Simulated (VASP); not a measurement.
## Te2Mo: single point with PBE

The system is Te2Mo, a slab with vacuum.

```xyz
3
Lattice="3.7214 0.0000 0.0000 -1.8607 3.2228 0.0000 0.0000 0.0000 17.2654" Properties=species:S:1:pos:R:3 pbc="T T T"
Te    0.0000    2.1486   15.4836
Te    0.0000    2.1486    1.7818
Mo    0.0000    0.0000    0.0000
```

```yaml
Program: VASP 6.6.1
Task: single point
Functional: PBE
Potentials_or_basis: VASP PAW PBE potentials, release 64 (Te, Mo_sv)
Cutoff: 520 eV
k_mesh: 12 × 12 × 2
Occupations: gaussian, width 0.05 eV
Spin: no spin polarisation
Dipole_correction: no
Further_INCAR_settings: ALGO = Normal; EDIFF = 1e-07; NBANDS = 20
```

```yaml
Largest_force: 0.376 eV/Å
Band_gap_on_the_k_mesh: 0.79 eV
```

Forces in eV/Å, atoms in the order of the input:
```
Te   0.000  0.000  0.376
Te   0.000  0.000 -0.376
Mo   0.000  0.000  0.000
```

Levels at points of the mesh, in eV from the valence-band top:
```tsv
k point	band 9	band 10	band 11	band 12	band 13	band 14	band 15	band 16	band 17	band 18
(0.00, 0.00, 0.00)	-1.72	-1.19	-0.96	-0.96	-0.07	2.65	2.65	2.90	2.90	4.23
(0.50, 0.00, 0.00)	-3.06	-2.19	-1.25	-0.58	-0.53	1.14	1.46	3.09	3.40	3.93
(0.00, 0.00, 0.50)	-1.72	-1.19	-0.96	-0.96	-0.07	2.65	2.65	2.90	2.90	4.33
(0.50, 0.00, 0.50)	-3.06	-2.19	-1.25	-0.58	-0.53	1.14	1.46	3.09	3.40	3.93
```

It took 4.3 min on 1 thread of Oxide Virtual Turin-like Processor, with other jobs on the host, peak memory 0.35 GiB.

Caveat: there is no dipole correction, which matters where the two faces differ; spin-orbit coupling is left out, which moves the levels of the heavy elements.
